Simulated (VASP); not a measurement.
# Zn2Sb3O2: single point with PBE

Zn2Sb3O2:

```xyz
7
Lattice="4.4321 0.0000 0.0000 -2.2161 3.8383 0.0000 0.0000 0.0000 10.1895" Properties=species:S:1:pos:R:3 pbc="T T T"
Zn    2.2161    1.2794    8.8574
Zn    0.0000    2.5589    1.3321
Sb    0.0000    2.5589    7.4424
Sb    2.2161    1.2794    2.7471
Sb    0.0000    0.0000    0.0000
O     0.0000    2.5589    5.6090
O     2.2161    1.2794    4.5805
```

The cell was generated, and may not be a known phase.

```
Program             : VASP 6.6.1
Task                : single point
Functional          : PBE
Potentials or basis : VASP PAW PBE potentials, release 64 (Zn, Sb, O)
Cutoff              : 600 eV
k mesh              : 5 × 5 × 2
Occupations         : gaussian, width 0.2 eV
Spin                : no spin polarisation
```

| Item | Value |
| --- | --- |
| Pressure | 0.6 GPa |
| Largest force | 0.325 eV/Å |
| Band gap on the k mesh | zero (an odd number of electrons rules out a gap without spin polarisation) |

Forces in eV/Å, atoms in the order of the input:
```
Zn   0.000  0.000 -0.001
Zn   0.000  0.000  0.001
Sb   0.000  0.000  0.323
Sb   0.000  0.000 -0.323
Sb   0.000  0.000  0.000
O    0.000  0.000 -0.325
O    0.000  0.000  0.325
```

Stress tensor (GPa, compression positive):
```
0.32 0.00 0.00
0.00 0.32 0.00
0.00 0.00 1.15
```

Levels at points of the mesh, in eV from the Fermi level:
```tsv
k point	band 23	band 24	band 25	band 26	band 27	band 28
(0.00, 0.00, 0.00)	-0.45	-0.45	0.61	0.61	0.64	1.10
(0.00, 0.00, 0.50)	-0.45	-0.45	0.75	0.75	0.83	0.96
```

Wall time 62 s on 1 thread of Intel Xeon 8481C, with other jobs on the host, peak memory 0.35 GiB.

Caveat: spin-orbit coupling is left out, which moves the levels of the heavy elements; an odd number of electrons without spin polarisation forces a metal; a magnetic or distorted state may lie lower.
